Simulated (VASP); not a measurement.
**AlO: relaxation of cell and atoms with PBE**

Crystal: AlO.

```
Al O
1.0
     0.00000    3.10342    2.98264
     1.45446    0.00000    2.98264
     1.45446    3.10342    0.00000
Al O
1 1
Direct
  0.98938 0.98938 0.01062
  0.67732 0.67732 0.32268
```

The cell was built from a structure type or drawn by symmetry, and may not be a known phase.

```json
{"Program": "VASP 6.6.1", "Task": "relaxation of cell and atoms", "Functional": "PBE", "Potentials or basis": "VASP PAW PBE potentials, release 64 (Al, O)", "Cutoff": "600 eV", "k mesh": "22 × 22 × 22", "Occupations": "gaussian, width 0.1 eV", "Spin": "no spin polarisation", "Dipole correction": "no", "Further INCAR settings": "ALGO = Normal; EDIFF = 1e-06; IBRION = 2; EDIFFG = -0.01; NSW = 100; ISIF = 3"}
```

```yaml
Relaxed_volume: 13.52 Å³/atom
Relaxed_cell: a = 4.316 Å, b = 3.321 Å, c = 3.438 Å, α = 79.34°, β = 49.14°, γ = 51.52°
Space_group_after_relaxing_to_0.1_Å: Fmm2 (No. 42)
Energy_gained_by_relaxing: 0.1 meV/atom
Ionic_steps: 6
Pressure_after_relaxing: 0.0 GPa
Largest_force_after_relaxing: 0.007 eV/Å
Band_gap_on_the_k_mesh: zero (an odd number of electrons rules out a gap without spin polarisation)
```

Forces on the atoms (eV/Å):
```
Al   0.000  0.000  0.007
O    0.000  0.000 -0.007
```

Stress tensor (GPa, compression positive):
```
 0.08  0.00  0.00
 0.00  0.04  0.00
 0.00  0.00 -0.02
```

Step by step:
| step | energy change (eV) | largest force (eV/Å) | pressure (GPa) | volume (Å³) |
| --- | --- | --- | --- | --- |
| 1 | 0.0000 | 0.0053 | 0.27 | 26.93 |
| 2 | -0.0001 | 0.0046 | -0.13 | 27.02 |
| 3 | -0.0001 | 0.0016 | -0.03 | 26.99 |
| 4 | -0.0001 | 0.0039 | 0.00 | 27.00 |
| 5 | -0.0001 | 0.0109 | 0.03 | 27.02 |
| 6 | -0.0001 | 0.0067 | 0.03 | 27.04 |

Final structure:
```cif
data_structure
_symmetry_space_group_name_H-M 'P 1'
_symmetry_Int_Tables_number 1
_cell_length_a 4.3160
_cell_length_b 3.3214
_cell_length_c 3.4379
_cell_angle_alpha 79.344
_cell_angle_beta 49.138
_cell_angle_gamma 51.518
_cell_volume 27.04
loop_
_atom_site_label
_atom_site_type_symbol
_atom_site_fract_x
_atom_site_fract_y
_atom_site_fract_z
_atom_site_occupancy
Al1 Al 0.98926 0.98926 0.01074 1
O1 O 0.67744 0.67744 0.32256 1
```

Levels at points of the mesh, in eV from the Fermi level:
```
           k point  band 1  band 2  band 3  band 4  band 5  band 6  band 7  band 8
(0.00, 0.00, 0.00)  -21.75   -7.14   -5.75   -5.29   -4.02    6.01    8.17    9.00
(0.50, 0.00, 0.00)  -20.86   -9.26   -7.40   -5.37    0.04    3.11    4.28    9.24
(0.50, 0.50, 0.00)  -21.21  -10.32   -5.94   -4.91    0.67    2.50    6.62   10.48
(0.50, 0.00, 0.50)  -21.48   -8.01   -7.00   -5.88    0.04    1.46    7.91    8.82
(0.00, 0.50, 0.50)  -21.02   -9.46   -6.53   -6.11   -1.43    4.54    5.13    7.26
```

It took 12 min on 1 thread of AMD EPYC 9R45 96-Core Processor (Zen 5), with other jobs on the host, peak memory 0.52 GiB.

Caveat: an odd number of electrons without spin polarisation forces a metal; a magnetic or distorted state may lie lower.
